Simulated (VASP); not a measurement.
Set up this calculation in VASP 6.6.1, as the native input.

- Task: single point
- Functional: PBE
- Potentials or basis: VASP PAW PBE potentials, release 64 (Be, Cd, S)
- Cutoff: 600 eV
- k mesh: 2 × 2 × 4
- Occupations: gaussian, width 0.15 eV
- Spin: no spin polarisation
- Dipole correction: no
- Further INCAR settings: ALGO = Normal; EDIFF = 1e-06; NBANDS = 31

The structure of Be3CdS4 lies in POSCAR:

```
Be3CdS4
1.0
    3.4982456495     -4.8511401064      0.0000000000
    3.4982456495      4.8511401064      0.0000000000
    0.0000000000      0.0000000000      3.4544261088
Be Cd S
3 1 4
Direct
    0.5000000000      0.5000000000      0.0000000000
    0.0000000000      0.5000000000      0.5000000000
    0.5000000000      0.0000000000      0.5000000000
    0.0000000000      0.0000000000      0.0000000000
    0.2661381538      0.7338618462      0.0000000000
    0.7203879129      0.7203879129      0.5000000000
    0.2796120871      0.2796120871      0.5000000000
    0.7338618462      0.2661381538      0.0000000000
```

The cell was generated, and may not be a known phase.

The input as run:

INCAR

```
PREC = Accurate ; ENCUT = 600
EDIFF = 1E-6 ; ISMEAR = 0
SIGMA = 0.15 ; LREAL = F
LASPH = T ; NELM = 120
ALGO = Normal ; ISIF = 2
LWAVE = F ; LCHARG = F
GGA = PE ; NBANDS = 31
GGA_COMPAT = F
```

KPOINTS

```
Automatic mesh
0
Gamma
  2 2 4
```

Potentials or basis: VASP PAW PBE potentials, release 64 (Be, Cd, S).

The run is started by

```sh
$ cat potpaw_PBE.64/Be/POTCAR potpaw_PBE.64/Cd/POTCAR potpaw_PBE.64/S/POTCAR > POTCAR
$ mpirun -np 1 vasp_std > vasp.out
```

It gave:

| Property | Result |
| --- | --- |
| Pressure | 0.0 GPa |
| Largest force | 0.076 eV/Å |
| Band gap on the k mesh | 0.61 eV (least direct gap 0.69 eV) |

Caveat: the k points lie up to 0.55 Å⁻¹ apart; semilocal functionals underestimate gaps, and a narrow one can read as zero.

Wall time 41 s on 1 thread of Intel(R) Xeon(R) Processor (Emerald Rapids), on a shared host, peak memory 0.25 GiB.
